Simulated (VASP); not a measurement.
# CmAs in VASP: a series of runs, part 2 of 2

VASP 6.6.1. Earlier steps stand in the parts before.

## (3) Single point, PBE, collinear spin

This run uses another cell than the first one, of 37.75 Å³/atom.

File INCAR:

```
PREC = Accurate
ENCUT = 520
EDIFF = 1E-6
ISMEAR = 0
SIGMA = 0.05
LREAL = F
LASPH = T
NELM = 150
ALGO = Normal
ISIF = 2
LWAVE = F
LCHARG = F
ISPIN = 2
MAGMOM = 7 0
LORBIT = 11
LMAXMIX = 6
GGA = PE
NBANDS = 22
```

File KPOINTS:

```
Automatic mesh
0
Gamma
  6 6 6
```

File POSCAR:

```
CmAs
1.0
    0.0000000000      3.3546856537      3.3546856537
    3.3546856537      0.0000000000      3.3546856537
    3.3546856537      3.3546856537      0.0000000000
Cm As
1 1
Direct
    0.0000000000      0.0000000000      0.0000000000
    0.2500000000      0.2500000000      0.2500000000
```

Potentials or basis: VASP PAW PBE potentials, release 64 (Cm, As).

Command:

```sh
$ cat potpaw_PBE.64/Cm/POTCAR potpaw_PBE.64/As/POTCAR > POTCAR
$ mpirun -np 1 vasp_std > vasp.out
```

OUTCAR:

```text
PREC = Accurate
   ENCUT = 520
   EDIFF = 1E-6
   ISMEAR = 0
   LREAL = F
   LASPH = T
   NELM = 150
   ISIF = 2
   ISPIN = 2
   LORBIT = 11
   GGA = PE

 ion  position               nearest neighbor table
   1  0.000  0.000  0.000-   2 2.91   2 2.91   2 2.91   2 2.91
   2  0.250  0.250  0.250-   1 2.91   1 2.91   1 2.91   1 2.91

  LATTYP: Found a face centered cubic cell.
 ALAT       =     6.7093713074

  Lattice vectors:

 A1 = (   0.0000000000,   3.3546856537,   3.3546856537)
 A2 = (   3.3546856537,   0.0000000000,   3.3546856537)
 A3 = (   3.3546856537,   3.3546856537,   0.0000000000)

Analysis of symmetry for initial positions (statically):
=====================================================================
 Subroutine PRICEL returns:
 Original cell was already a primitive cell.

 Routine SETGRP: Setting up the symmetry group for a
 face centered cubic supercell.

 Subroutine GETGRP returns: Found 24 space group operations
 (whereof 24 operations were pure point group operations)
 out of a pool of 48 trial point group operations.

The static configuration has the point symmetry T_d .

Analysis of symmetry for dynamics (positions and initial velocities):
=====================================================================
 Subroutine PRICEL returns:
 Original cell was already a primitive cell.

 Routine SETGRP: Setting up the symmetry group for a
 face centered cubic supercell.

 Subroutine GETGRP returns: Found 24 space group operations
 (whereof 24 operations were pure point group operations)
 out of a pool of 48 trial point group operations.

The dynamic configuration has the point symmetry T_d .

Analysis of structural, dynamic, and magnetic symmetry:
=====================================================================
 Subroutine PRICEL returns:
 Original cell was already a primitive cell.

 Routine SETGRP: Setting up the symmetry group for a
 face centered cubic supercell.

 Subroutine GETGRP returns: Found 24 space group operations
 (whereof 24 operations were pure point group operations)
 out of a pool of 48 trial point group operations.

The overall configuration has the point symmetry T_d .

 Subroutine INISYM returns: Found 24 space group operations
 (whereof 24 operations are pure point group operations),
 and found     1 'primitive' translations

----------------------------------------------------------------------------------------

                                     Primitive cell

  volume of cell :      75.5067

  direct lattice vectors                    reciprocal lattice vectors
     0.000000000  3.354685654  3.354685654    -0.149045261  0.149045261  0.149045261
     3.354685654  0.000000000  3.354685654     0.149045261 -0.149045261  0.149045261
     3.354685654  3.354685654  0.000000000     0.149045261  0.149045261 -0.149045261

  length of vectors
     4.744241949  4.744241949  4.744241949     0.258153965  0.258153965  0.258153965

  position of ions in fractional coordinates (direct lattice)
     0.000000000  0.000000000  0.000000000
     0.250000000  0.250000000  0.250000000

  ion indices of the primitive-cell ions
[... 56 lines left out ...]
 SYSTEM =  unknown system
   PREC   = accura    normal or accurate (medium, high low for compatibility)
   ISTART =      0    job   : 0-new  1-cont  2-samecut
   ICHARG =      2    charge: 1-file 2-atom 10-const
   ISPIN  =      2    spin polarized calculation?
   LNONCOLLINEAR =      F non collinear calculations
   LSORBIT =      F    spin-orbit coupling
   LASPH  =      T    aspherical Exc in radial PAW
   ENCUT  =  520.0 eV  38.22 Ry    6.18 a.u.   8.82  8.82  8.82*2*pi/ulx,y,z
   NELM   =    150;   NELMIN=  2; NELMDL= -5     # of ELM steps
   EDIFF  = 0.1E-05   stopping-criterion for ELM
   LREAL  =      F    real-space projection
   EDIFFG = 0.1E-04   stopping-criterion for IOM
   NSW    =      0    number of steps for IOM
   IBRION =     -1    ionic relax: 0-MD 1-quasi-New 2-CG
   NFREE  =      0    steps in history (QN), initial steepest desc. (CG)
   ISIF   =      2    stress and relaxation
   ISYM   =      2    0-nonsym 1-usesym 2-fastsym
   POTIM  = 0.5000    time-step for ionic-motion
   TEBEG  =    0.0;   TEEND  =   0.0 temperature during run
   PSTRESS=    0.0 pullay stress
   NELECT =      23.0000    total number of electrons
   NUPDOWN=      -1.0000    fix difference up-down
   EMIN   =  10.00;   EMAX   =-10.00  energy-range for DOS
   EFERMI =   0.00;   METHOD = LEGACY
   ISMEAR =     0;   SIGMA  =   0.05  broadening in eV -4-tet -1-fermi 0-gaus
   EFERMI_NEDOS =   21; number of points for ismear=-14 and -15
   IALGO  =     38    algorithm
   IMIX   =      4    mixing-type and parameters
     AMIX     =   0.40;   BMIX     =  1.00
     AMIX_MAG =   1.60;   BMIX_MAG =  1.00
  volume/ion in A,a.u.               =      37.75       254.77
  Fermi-wavevector in a.u.,A,eV,Ry     =   1.101511  2.081554 16.508317  1.213327
  Thomas-Fermi vector in A             =   2.237940
   LORBIT       =     11    0 simple, 1 ext, 2 COOP (PROOUT), +10 PAW based schemes
   GGA     = PE    functional components
   LHFCALC =     F    Hartree Fock is set to
   AEXX    =    0.0000 exact exchange contribution
   IVDW    =     0    specifies the selected vdW correction
   LEPSILON=     F    determine dielectric tensor
   LRPA    =     F    only Hartree local field effects (RPA)
 spin polarized calculation
 Gauss-broadening in eV      SIGMA  =   0.05
  energy-cutoff  :      520.00
  volume of cell :       75.51
 maximum number of plane-waves:      2085
   NGX = 17   NGY = 17   NGZ = 17

 number of electron      23.0000000 magnetization       6.9994635

 Free energy of the ion-electron system (eV)
  ---------------------------------------------------
  ext. energy  EPLUGINS =         0.00000000
  ---------------------------------------------------
  free energy    TOTEN  =       -23.99723486 eV

  energy without entropy =      -23.99723486  energy(sigma->0) =      -23.99723486

 E-fermi :   3.5953     XC(G=0):  -8.4844

 val. band max:        3.3575797372   @ k =  -0.3333   0.5000   0.1667
 cond. band min:       4.2927750573   @ k =   0.0000   0.0000   0.0000
 fundamental gap:      0.9351953201
 Fermi energy:         3.5952895824

 spin component 1

 k-point     1 :       0.0000    0.0000    0.0000
  band No.  band energies     occupation
      1     -48.2189      1.00000
      2     -17.9918      1.00000
      3     -17.9918      1.00000
      4     -17.9918      1.00000
      5      -6.0736      1.00000
      6       0.9450      1.00000
[... 389 lines left out ...]
     21      11.0625      0.00000
     22      11.3619      0.00000
 Fermi energy:         3.5952895824

 spin component 2

 k-point     1 :       0.0000    0.0000    0.0000
  band No.  band energies     occupation
      1     -44.4766      1.00000
      2     -15.2751      1.00000
      3     -15.2751      1.00000
      4     -15.2751      1.00000
      5      -6.0381      1.00000
      6       2.3986      1.00000
[... 389 lines left out ...]
     21      11.7878      0.00000
     22      12.1539      0.00000

------------------------ aborting loop because EDIFF is reached ----------------------------------------

  FORCE on cell =-STRESS in cart. coord.  units (eV):
  Direction    XX          YY          ZZ          XY          YZ          ZX
  --------------------------------------------------------------------------------------
  -------------------------------------------------------------------------------------
  Total       -1.1485639     -1.1485639     -1.1485639      0.0000000      0.0000000     -0.0000000
  in kB      -24.3713878    -24.3713878    -24.3713878      0.0000000      0.0000000     -0.0000000
  external PRESSURE =     -24.3713878 kB  Pullay stress =       0.0000000 kB

 VOLUME and BASIS-vectors are now :
 -----------------------------------------------------------------------------
  energy-cutoff  :      520.00
  volume of cell :       75.51
      direct lattice vectors                 reciprocal lattice vectors
     0.000000000  3.354685654  3.354685654    -0.149045261  0.149045261  0.149045261
     3.354685654  0.000000000  3.354685654     0.149045261 -0.149045261  0.149045261
     3.354685654  3.354685654  0.000000000     0.149045261  0.149045261 -0.149045261

 POSITION                                       TOTAL-FORCE (eV/Angst)
 -----------------------------------------------------------------------------------
      0.00000      0.00000      0.00000         0.000000      0.000000      0.000000
      1.67734      1.67734      1.67734        -0.000000     -0.000000     -0.000000
 -----------------------------------------------------------------------------------
    total drift:                                0.000000      0.000000      0.000000

  FREE ENERGIE OF THE ION-ELECTRON SYSTEM (eV)
  ---------------------------------------------------
  free  energy   TOTEN  =       -23.9972348621 eV

  energy  without entropy=      -23.9972348621  energy(sigma->0) =      -23.99723486

 total charge

# of ion       s       p       d       f       tot
--------------------------------------------------
    1        2.183   6.235   0.635   7.015  16.068
    2        1.208   1.627   0.008   0.000   2.843
--------------------------------------------------
tot          3.392   7.862   0.643   7.015  18.911

 magnetization (x)

# of ion       s       p       d       f       tot
--------------------------------------------------
    1        0.034  -0.118   0.132   6.715   6.763
    2       -0.008  -0.050   0.003   0.000  -0.055
--------------------------------------------------
tot          0.026  -0.168   0.135   6.715   6.709
```

OSZICAR:

```text
N       E                     dE             d eps       ncg     rms          rms(c)
DAV:   1     0.169597500990E+03    0.16960E+03   -0.10015E+04  1408   0.116E+03
DAV:   2     0.316484227343E+01   -0.16643E+03   -0.15614E+03  1674   0.256E+02
[... 23 lines left out ...]
DAV:  26    -0.239972406795E+02   -0.96567E-05   -0.52296E-05  2236   0.700E-02    0.828E-02
DAV:  27    -0.239972301890E+02    0.10490E-04   -0.22683E-05  2080   0.556E-02    0.414E-02
DAV:  28    -0.239972331502E+02   -0.29612E-05   -0.11813E-05  2212   0.377E-02    0.193E-02
DAV:  29    -0.239972345197E+02   -0.13695E-05   -0.31201E-06  1436   0.169E-02    0.691E-03
DAV:  30    -0.239972355741E+02   -0.10544E-05   -0.10028E-06   894   0.117E-02    0.532E-03
DAV:  31    -0.239972348621E+02    0.71196E-06   -0.52695E-07   712   0.969E-03
   1 F= -.23997235E+02 E0= -.23997235E+02  d E =-.132467E-12  mag=     6.9998
```

Wall time 1.8 min (1 thread of AMD EPYC 9R14 (Zen 4), shared host); peak memory 0.25 GiB.

What came out:

```yaml
Free_energy: -23.9972 eV
Pressure: -2.4 GPa
Band_gap_on_the_k_mesh: 0.94 eV (least direct gap 1.21 eV)
Net_moment: 7.00 μB per cell
Site_moments: Cm +6.76; As -0.06 μB
Valence_electrons_inside_the_program's_atomic_spheres: Cm 16.07; As 2.84
```

Caveat: the magnetic or orbital state may not be the lowest; spin-orbit coupling is left out, which moves the levels of the heavy elements. A k mesh can miss the band edges.

## (4) Single point, r2SCAN, collinear spin (atom 2 (As) moved 0.02 Å along y)

File POSCAR:

```
CmAs
1.0
    0.0000000000      3.2873540223      3.2873540223
    3.2873540223      0.0000000000      3.2873540223
    3.2873540223      3.2873540223      0.0000000000
Cm As
1 1
Direct
    0.0000000000      0.0000000000      0.0000000000
    0.2530419602      0.2469580398      0.2530419602
```

File INCAR.step1:

```
PREC     = Accurate       # precision mode
ENCUT    = 520            # plane-wave cutoff, eV
ISMEAR   = 0              # smearing method
SIGMA    = 0.05           # smearing width, eV
LREAL    = False          # projectors in reciprocal space
LASPH    = True           # aspherical terms in the spheres
NELM     = 150            # most SCF steps
ISPIN    = 2              # spin polarisation
MAGMOM   = 7.45 0         # initial moments
LMAXMIX  = 6              # l up to which the mixer works
NBANDS   = 22             # bands
GGA      = PE             # functional
ALGO     = Normal         # electronic algorithm
EDIFF    = 1E-4           # SCF threshold, eV
LWAVE    = True           # write WAVECAR
LCHARG   = False          # write CHGCAR
```

File INCAR.step2:

```
PREC     = Accurate       # precision mode
ENCUT    = 520            # plane-wave cutoff, eV
EDIFF    = 1E-7           # SCF threshold, eV
ISMEAR   = 0              # smearing method
SIGMA    = 0.05           # smearing width, eV
LREAL    = False          # projectors in reciprocal space
LASPH    = True           # aspherical terms in the spheres
NELM     = 150            # most SCF steps
ALGO     = Normal         # electronic algorithm
ISIF     = 2              # what is computed and relaxed
LWAVE    = False          # write WAVECAR
LCHARG   = False          # write CHGCAR
ISPIN    = 2              # spin polarisation
MAGMOM   = 7.45 0         # initial moments
LORBIT   = 11             # projections on sites
LMAXMIX  = 6              # l up to which the mixer works
METAGGA  = R2SCAN         # meta-GGA
LMIXTAU  = True         
NBANDS   = 22             # bands
ISTART   = 1
```

File KPOINTS:

```
regular mesh
0
Gamma
  6 6 6
```

Command:

```sh
$ cat potpaw_PBE.64/Cm/POTCAR potpaw_PBE.64/As/POTCAR > POTCAR
$ cp INCAR.step1 INCAR
$ mpirun -np 1 vasp_std > vasp.out
$ cp INCAR.step2 INCAR
$ mpirun -np 1 vasp_std > vasp.out
```

It took 11 min on 1 thread of AMD EPYC 9R14 (Zen 4), shared host; peak memory 0.32 GiB.

The run converged. Its results:

```
Free energy                                           : -111.6050 eV
Pressure                                              : -0.3 GPa
Largest force                                         : 0.125 eV/Å
Band gap on the k mesh                                : 1.35 eV (least direct gap 1.35 eV)
Net moment                                            : 7.00 μB per cell
Site moments                                          : Cm +6.59; As -0.08 μB
Valence electrons inside the program's atomic spheres : Cm 16.14; As 2.93
```

Forces in eV/Å, atoms in the order of the input:
```
Cm   0.000  0.125  0.000
As   0.000 -0.125  0.000
```

Stress tensor (GPa, compression positive):
```
-0.34  0.00 -0.38
 0.00 -0.35  0.00
-0.38  0.00 -0.34
```

Levels at points of the mesh, in eV from the valence-band top:
Spin up:
```
           k point  band 12  band 13  band 14  band 15  band 16  band 17  band 18  band 19
(0.00, 0.00, 0.00)    -2.50    -1.17    -1.16    -1.14     2.26     3.18     3.18     7.21
(0.50, 0.00, 0.00)    -2.50    -1.95    -0.78    -0.76     3.11     3.64     3.69     4.85
(0.00, 0.50, 0.00)    -2.50    -1.95    -0.82    -0.80     3.16     3.65     3.69     4.83
(0.50, 0.50, 0.00)    -2.47    -2.16    -0.02    -0.02     1.40     2.88     4.38     4.48
(0.50, 0.00, 0.50)    -2.47    -2.16    -0.03     0.00     1.40     2.88     4.38     4.47
```
Spin down:
```tsv
k point	band 4	band 5	band 6	band 7	band 8	band 9	band 10	band 11	band 12	band 13
(0.00, 0.00, 0.00)	-19.12	-9.94	-1.11	-1.10	-1.09	1.64	2.87	2.88	2.88	2.99
(0.50, 0.00, 0.00)	-19.15	-9.18	-1.85	-0.73	-0.71	2.55	2.64	2.74	2.75	2.97
(0.00, 0.50, 0.00)	-19.15	-9.21	-1.84	-0.76	-0.74	2.54	2.66	2.74	2.74	2.97
(0.50, 0.50, 0.00)	-19.18	-8.92	-2.46	-0.13	-0.13	2.11	2.68	2.72	2.84	2.84
(0.50, 0.00, 0.50)	-19.18	-8.93	-2.46	-0.13	-0.13	2.11	2.68	2.72	2.83	2.84
```

Caveat: the cell differs from its parent crystal (atom 2 (As) moved 0.02 Å along y); the magnetic or orbital state may not be the lowest; the PAW data sets were made with another functional, which shifts forces and pressure a little; spin-orbit coupling is left out, which moves the levels of the heavy elements. A k mesh can miss the band edges.

## (5) The runs side by side

```tsv
level	cell	gap on the mesh (eV)	pressure (GPa)	moment (μB)
r2SCAN	a = 4.649 Å, angles 60.0°, 2 atoms, atomic positions A	1.35	-0.3	7.00
PBE	a = 4.744 Å, angles 60.0°, 2 atoms, atomic positions A	0.94	-2.4	7.00
r2SCAN	a = 4.649 Å, angles 60.0°, 2 atoms, atomic positions B	1.35	-0.3	7.00
```

Alike in all rows: task single point; potentials or basis VASP PAW PBE potentials, release 64 (Cm, As); spin collinear; k mesh 6 × 6 × 6; cutoff (eV) 520; smearing gaussian 0.05 eV.

Caveats: the magnetic or orbital state may not be the lowest; spin-orbit coupling is left out, which moves the levels of the heavy elements; the PAW data sets were made with another functional, which shifts forces and pressure a little (at least some runs).

Absolute energies hang on the potentials; compare differences alone.
